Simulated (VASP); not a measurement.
# MgO in VASP: notebook

The runs below take MgO through single point, with PBE.

All numbers are computed with VASP 6.6.1; they aren't measurements. Logs are shortened: lines on timing, memory, paths and dates and some standing lists are left out, and cuts for length are marked.

## (1) The cell of the first run

The cell holds a slab with vacuum, 2 atoms: a = 3.370 Å, b = 3.370 Å, c = 18.000 Å, α = 90.00°, β = 90.00°, γ = 120.00°.

## (2) Single point, PBE

INCAR reads:

```
  PREC = Accurate
  ENCUT = 520
  EDIFF = 1E-6
  ISMEAR = 0
  SIGMA = 0.1
  LREAL = F
  LASPH = T
  NELM = 120
  ALGO = Normal
  ISIF = 2
  LWAVE = F
  LCHARG = F
  LDIPOL = T
  IDIPOL = 3
  DIPOL = 0.5 0.5 0.500
  GGA = PE
  NBANDS = 11
  GGA_COMPAT = F
  NELMDL = -8
```

KPOINTS reads:

```
regular mesh
0
Gamma
  6 6 1
```

POSCAR reads:

```
MgO
1.0
    3.3702240000      0.0000000000      0.0000000000
   -1.6851120000      2.9187000000      0.0000000000
    0.0000000000      0.0000000000     18.0000000000
Mg O
1 1
Direct
    0.3333333300      0.6666666700      0.5000000000
    0.6666666700      0.3333333300      0.5000000000
```

Potentials or basis: VASP PAW PBE potentials, release 64 (Mg, O).

Run with:

```console
$ cat potpaw_PBE.64/Mg/POTCAR potpaw_PBE.64/O/POTCAR > POTCAR
$ mpirun -np 1 vasp_std > vasp.out
```

OUTCAR:

```text
PREC = Accurate
   ENCUT = 520
   EDIFF = 1E-6
   ISMEAR = 0
   LREAL = F
   LASPH = T
   NELM = 120
   ISIF = 2
   GGA = PE
   NELMDL = -8

 ion  position               nearest neighbor table
   1  0.333  0.667  0.500-   2 1.95   2 1.95   2 1.95
   2  0.667  0.333  0.500-   1 1.95   1 1.95   1 1.95

  LATTYP: Found a hexagonal cell.
 ALAT       =     3.3702240000
 C/A-ratio  =     5.3408912879

  Lattice vectors:

 A1 = (   3.3702240000,   0.0000000000,   0.0000000000)
 A2 = (  -1.6851120000,   2.9187000000,   0.0000000000)
 A3 = (   0.0000000000,   0.0000000000,  18.0000000000)

Analysis of symmetry for initial positions (statically):
=====================================================================
 Subroutine PRICEL returns:
 Original cell was already a primitive cell.

 Routine SETGRP: Setting up the symmetry group for a
 hexagonal supercell.

 Subroutine GETGRP returns: Found 12 space group operations
 (whereof 12 operations were pure point group operations)
 out of a pool of 24 trial point group operations.

The static configuration has the point symmetry D_3h.

Analysis of symmetry for dynamics (positions and initial velocities):
=====================================================================
 Subroutine PRICEL returns:
 Original cell was already a primitive cell.

 Routine SETGRP: Setting up the symmetry group for a
 hexagonal supercell.

 Subroutine GETGRP returns: Found 12 space group operations
 (whereof 12 operations were pure point group operations)
 out of a pool of 24 trial point group operations.

The dynamic configuration has the point symmetry D_3h.

 Subroutine INISYM returns: Found 12 space group operations
 (whereof 12 operations are pure point group operations),
 and found     1 'primitive' translations

----------------------------------------------------------------------------------------

                                     Primitive cell

  volume of cell :     177.0601

  direct lattice vectors                    reciprocal lattice vectors
     3.370224000  0.000000000  0.000000000     0.296716183  0.171309144  0.000000000
    -1.685112000  2.918700000  0.000000000     0.000000000  0.342618289  0.000000000
     0.000000000  0.000000000 18.000000000     0.000000000  0.000000000  0.055555556

  length of vectors
     3.370224000  3.370224346 18.000000000     0.342618324  0.342618289  0.055555556

  position of ions in fractional coordinates (direct lattice)
     0.333333330  0.666666670  0.500000000
     0.666666670  0.333333330  0.500000000

  ion indices of the primitive-cell ions
   primitive index   ion index
                 1           1
                 2           2

----------------------------------------------------------------------------------------

 KPOINTS: regular mesh

Automatic generation of k-mesh.
 Grid dimensions read from file:
 generate k-points for:    6    6    1

 Generating k-lattice:

  Cartesian coordinates                     Fractional coordinates (reciprocal lattice)
     0.049452697  0.028551524  0.000000000     0.166666667  0.000000000  0.000000000
     0.000000000  0.057103048  0.000000000     0.000000000  0.166666667  0.000000000
     0.000000000  0.000000000  0.055555556     0.000000000  0.000000000  1.000000000

  Length of vectors
     0.057103054  0.057103048  0.055555556

  Shift w.r.t. Gamma in fractional coordinates (k-lattice)
     0.000000000  0.000000000  0.000000000

 Subroutine IBZKPT returns following result:
 ===========================================

 Found      7 irreducible k-points:

 Following reciprocal coordinates:
            Coordinates               Weight
  0.000000  0.000000  0.000000      1.000000
  0.166667  0.000000  0.000000      6.000000
  0.333333 -0.000000  0.000000      6.000000
  0.500000 -0.000000  0.000000      3.000000
  0.166667  0.166667  0.000000      6.000000
  0.333333  0.166667  0.000000     12.000000
  0.333333  0.333333  0.000000      2.000000
   k-points           NKPTS =      7   k-points in BZ     NKDIM =      7   number of bands    NBANDS=     11
   number of dos      NEDOS =    301   number of ions     NIONS =      2
   total plane-waves  NPLWV = 109760
   dimension x,y,z NGX =    28 NGY =   28 NGZ =  140
   dimension x,y,z NGXF=    56 NGYF=   56 NGZF=  280
   ions per type =               1   1
   NGX,Y,Z   is equivalent  to a cutoff of  13.81, 13.81, 12.93 a.u.
   NGXF,Y,Z  is equivalent  to a cutoff of  27.62, 27.62, 25.86 a.u.
 SYSTEM =  unknown system
   PREC   = accura    normal or accurate (medium, high low for compatibility)
   ISTART =      0    job   : 0-new  1-cont  2-samecut
   ICHARG =      2    charge: 1-file 2-atom 10-const
   ISPIN  =      1    spin polarized calculation?
   LNONCOLLINEAR =      F non collinear calculations
   LSORBIT =      F    spin-orbit coupling
   LASPH  =      T    aspherical Exc in radial PAW
   ENCUT  =  520.0 eV  38.22 Ry    6.18 a.u.   6.27  6.27 33.47*2*pi/ulx,y,z
   NELM   =    120;   NELMIN=  2; NELMDL= -8     # of ELM steps
   EDIFF  = 0.1E-05   stopping-criterion for ELM
   LREAL  =      F    real-space projection
   EDIFFG = 0.1E-04   stopping-criterion for IOM
   NSW    =      0    number of steps for IOM
   IBRION =     -1    ionic relax: 0-MD 1-quasi-New 2-CG
   NFREE  =      0    steps in history (QN), initial steepest desc. (CG)
   ISIF   =      2    stress and relaxation
   ISYM   =      2    0-nonsym 1-usesym 2-fastsym
   POTIM  = 0.5000    time-step for ionic-motion
   TEBEG  =    0.0;   TEEND  =   0.0 temperature during run
   PSTRESS=    0.0 pullay stress
   NELECT =       8.0000    total number of electrons
   NUPDOWN=      -1.0000    fix difference up-down
   EMIN   =  10.00;   EMAX   =-10.00  energy-range for DOS
   EFERMI =   0.00;   METHOD = LEGACY
   ISMEAR =     0;   SIGMA  =   0.10  broadening in eV -4-tet -1-fermi 0-gaus
   EFERMI_NEDOS =   21; number of points for ismear=-14 and -15
   IALGO  =     38    algorithm
   IMIX   =      4    mixing-type and parameters
     AMIX     =   0.40;   BMIX     =  1.00
     AMIX_MAG =   1.60;   BMIX_MAG =  1.00
  volume/ion in A,a.u.               =      88.53       597.43
  Fermi-wavevector in a.u.,A,eV,Ry     =   0.583084  1.101869  4.625806  0.339987
  Thomas-Fermi vector in A             =   1.628244
   LORBIT       =      0    0 simple, 1 ext, 2 COOP (PROOUT), +10 PAW based schemes
   GGA     = PE    functional components
   LHFCALC =     F    Hartree Fock is set to
   AEXX    =    0.0000 exact exchange contribution
   IVDW    =     0    specifies the selected vdW correction
   LEPSILON=     F    determine dielectric tensor
   LRPA    =     F    only Hartree local field effects (RPA)
 non-spin polarized calculation
 Gauss-broadening in eV      SIGMA  =   0.10
  energy-cutoff  :      520.00
  volume of cell :      177.06
 maximum number of plane-waves:      4797
 NGX is ok and might be reduce to    28
   NGX = 13   NGY = 13   NGZ = 67

 dipolmoment           0.000000      0.000000     -0.000000 electrons x Angstroem

 number of electron       8.0000005 magnetization

 dipolmoment           0.000000      0.000000      0.000000 electrons x Angstroem

 Free energy of the ion-electron system (eV)
  ---------------------------------------------------
  ext. energy  EPLUGINS =         0.00000000
  ---------------------------------------------------
  free energy    TOTEN  =       -10.95061149 eV

  energy without entropy =      -10.95061149  energy(sigma->0) =      -10.95061149

 E-fermi :  -4.1465     XC(G=0):  -2.0438

 val. band max:       -4.5933588456   @ k =   0.3333   0.3333   0.0000
 cond. band min:      -1.3926943197   @ k =   0.0000   0.0000   0.0000
 fundamental gap:      3.2006645259
 Fermi energy:        -4.1464887474

 k-point     1 :       0.0000    0.0000    0.0000
  band No.  band energies     occupation
      1     -19.8698      2.00000
      2      -5.4834      2.00000
      3      -4.9702      2.00000
      4      -4.9702      2.00000
      5      -1.3927      0.00000
      6       0.3630      0.00000
      7       0.9218      0.00000
      8       1.9501      0.00000
      9       1.9770      0.00000
     10       4.1129      0.00000
     11       4.1137      0.00000

 k-point     2 :       0.1667    0.0000    0.0000
  band No.  band energies     occupation
      1     -19.7838      2.00000
      2      -5.5897      2.00000
      3      -5.3029      2.00000
      4      -5.0313      2.00000
      5      -0.6329      0.00000
      6       0.7342      0.00000
      7       1.4360      0.00000
      8       2.3827      0.00000
      9       2.5045      0.00000
     10       4.4697      0.00000
     11       4.6532      0.00000

 k-point     3 :       0.3333   -0.0000    0.0000
  band No.  band energies     occupation
      1     -19.6063      2.00000
      2      -6.4973      2.00000
      3      -5.1490      2.00000
      4      -4.9082      2.00000
      5       0.9992      0.00000
      6       1.7458      0.00000
      7       2.9229      0.00000
      8       3.5946      0.00000
      9       4.0008      0.00000
     10       5.3760      0.00000
     11       5.4412      0.00000

 k-point     4 :       0.5000   -0.0000    0.0000
  band No.  band energies     occupation
      1     -19.5144      2.00000
      2      -6.8700      2.00000
      3      -5.2058      2.00000
      4      -4.6906      2.00000
      5       2.7152      0.00000
      6       2.8399      0.00000
      7       3.4318      0.00000
      8       4.5410      0.00000
      9       5.2422      0.00000
     10       5.3714      0.00000
     11       5.7661      0.00000

 k-point     5 :       0.1667    0.1667    0.0000
  band No.  band energies     occupation
      1     -19.6517      2.00000
      2      -6.2029      2.00000
      3      -5.2408      2.00000
      4      -5.0130      2.00000
      5       0.5315      0.00000
      6       1.4335      0.00000
      7       2.4378      0.00000
      8       3.2001      0.00000
      9       3.5436      0.00000
     10       5.1881      0.00000
     11       5.5727      0.00000

 k-point     6 :       0.3333    0.1667    0.0000
  band No.  band energies     occupation
      1     -19.5156      2.00000
      2      -6.6349      2.00000
      3      -5.5286      2.00000
      4      -4.6979      2.00000
      5       2.4080      0.00000
      6       2.6445      0.00000
      7       4.3683      0.00000
      8       4.5480      0.00000
      9       4.7414      0.00000
     10       5.4285      0.00000
     11       5.6323      0.00000

 k-point     7 :       0.3333    0.3333    0.0000
  band No.  band energies     occupation
      1     -19.4705      2.00000
      2      -6.2487      2.00000
      3      -6.2089      2.00000
      4      -4.5934      2.00000
      5       3.7327      0.00000
      6       4.0008      0.00000
      7       4.2339      0.00000
      8       4.6296      0.00000
      9       5.4775      0.00000
     10       6.1721      0.00000
     11       6.6997      0.00000

------------------------ aborting loop because EDIFF is reached ----------------------------------------

 vacuum level on the upper side and lower side of the slab       (xc-potential included)        -0.090        -0.090

  FORCE on cell =-STRESS in cart. coord.  units (eV):
  Direction    XX          YY          ZZ          XY          YZ          ZX
  --------------------------------------------------------------------------------------
  -------------------------------------------------------------------------------------
  Total       -1.4891128     -1.4891132     -0.0217065      0.0000000      0.0000000      0.0000000
  in kB      -13.4746488    -13.4746525     -0.1964169      0.0000000      0.0000000      0.0000000
  external PRESSURE =      -9.0485727 kB  Pullay stress =       0.0000000 kB

 VOLUME and BASIS-vectors are now :
 -----------------------------------------------------------------------------
  energy-cutoff  :      520.00
  volume of cell :      177.06
      direct lattice vectors                 reciprocal lattice vectors
     3.370224000  0.000000000  0.000000000     0.296716183  0.171309144  0.000000000
    -1.685112000  2.918700000  0.000000000     0.000000000  0.342618289  0.000000000
     0.000000000  0.000000000 18.000000000     0.000000000  0.000000000  0.055555556

 POSITION                                       TOTAL-FORCE (eV/Angst)
 -----------------------------------------------------------------------------------
     -0.00000      1.94580      9.00000        -0.000000     -0.000000      0.000000
      1.68511      0.97290      9.00000         0.000000      0.000000      0.000000
 -----------------------------------------------------------------------------------
    total drift:                               -0.000022      0.000003      0.000000

  FREE ENERGIE OF THE ION-ELECTRON SYSTEM (eV)
  ---------------------------------------------------
  free  energy   TOTEN  =       -10.9506114896 eV

  energy  without entropy=      -10.9506114896  energy(sigma->0) =      -10.95061149

 vacuum level on the upper side and lower side of the slab         0.827         0.827
```

Wall time 62 s (1 thread of Intel Xeon 8259CL, shared host); peak memory 0.31 GiB.

Results:

| Property | Result |
| --- | --- |
| Free energy | -10.9506 eV |
| Band gap on the k mesh | 3.20 eV (least direct gap 3.58 eV) |

Levels at points of the mesh, in eV from the valence-band top:
```csv
k point,band 1,band 2,band 3,band 4,band 5,band 6,band 7,band 8,band 9
"(0.00, 0.00, 0.00)",-15.28,-0.89,-0.38,-0.38,3.20,4.96,5.52,6.54,6.57
"(0.50, 0.00, 0.00)",-14.92,-2.28,-0.61,-0.10,7.31,7.43,8.03,9.13,9.84
```

## (3) Single point, PBE

INCAR reads:

```
SYSTEM = MgO
  PREC = Accurate
  ENCUT = 520
  EDIFF = 1E-6
  ISMEAR = 0
  SIGMA = 0.02
  LREAL = .False.
  LASPH = .True.
  NELM = 120
  ALGO = Normal
  ISIF = 2
  LWAVE = .False.
  LCHARG = .False.
  LDIPOL = .True.
  IDIPOL = 3
  DIPOL = 0.5 0.5 0.500
  GGA = PE
  NBANDS = 11
  GGA_COMPAT = .False.
  NELMDL = -8
```

KPOINTS reads:

```
Automatic mesh
0
Gamma
  12 12 1
  0 0 0
```

POSCAR is that of step 2.

Potentials or basis: VASP PAW PBE potentials, release 64 (Mg, O).

Run with:

```console
$ cat potpaw_PBE.64/Mg/POTCAR potpaw_PBE.64/O/POTCAR > POTCAR
$ mpirun -np 1 vasp_std > vasp.out
```

OUTCAR:

```text
SYSTEM = MgO
   PREC = Accurate
   ENCUT = 520
   EDIFF = 1E-6
   ISMEAR = 0
   LREAL = .False.
   LASPH = .True.
   NELM = 120
   ISIF = 2
   GGA = PE
   NELMDL = -8

 ion  position               nearest neighbor table
   1  0.333  0.667  0.500-   2 1.95   2 1.95   2 1.95
   2  0.667  0.333  0.500-   1 1.95   1 1.95   1 1.95

  LATTYP: Found a hexagonal cell.
 ALAT       =     3.3702240000
 C/A-ratio  =     5.3408912879

  Lattice vectors:

[... 452 lines left out ...]
 vacuum level on the upper side and lower side of the slab       (xc-potential included)        -0.116        -0.116

  FORCE on cell =-STRESS in cart. coord.  units (eV):
  Direction    XX          YY          ZZ          XY          YZ          ZX
  --------------------------------------------------------------------------------------
  -------------------------------------------------------------------------------------
  Total       -1.4889959     -1.4889963     -0.0216637      0.0000000     -0.0000000      0.0000000
  in kB      -13.4735911    -13.4735948     -0.1960299      0.0000000     -0.0000000      0.0000000
  external PRESSURE =      -9.0477386 kB  Pullay stress =       0.0000000 kB

 VOLUME and BASIS-vectors are now :
 -----------------------------------------------------------------------------
  energy-cutoff  :      520.00
  volume of cell :      177.06
      direct lattice vectors                 reciprocal lattice vectors
     3.370224000  0.000000000  0.000000000     0.296716183  0.171309144  0.000000000
    -1.685112000  2.918700000  0.000000000     0.000000000  0.342618289  0.000000000
     0.000000000  0.000000000 18.000000000     0.000000000  0.000000000  0.055555556

 POSITION                                       TOTAL-FORCE (eV/Angst)
 -----------------------------------------------------------------------------------
     -0.00000      1.94580      9.00000        -0.000000      0.000000      0.000000
      1.68511      0.97290      9.00000         0.000000     -0.000000      0.000000
 -----------------------------------------------------------------------------------
    total drift:                               -0.000022      0.000003      0.000000

  FREE ENERGIE OF THE ION-ELECTRON SYSTEM (eV)
  ---------------------------------------------------
  free  energy   TOTEN  =       -10.9507091162 eV

  energy  without entropy=      -10.9507091162  energy(sigma->0) =      -10.95070912

 vacuum level on the upper side and lower side of the slab         0.827         0.827
```

Wall time 2.3 min (1 thread of Intel Xeon 8259CL, shared host); peak memory 0.33 GiB.

What came out:

* Free energy: -10.9507 eV
* Band gap on the k mesh: 3.20 eV (least direct gap 3.58 eV)
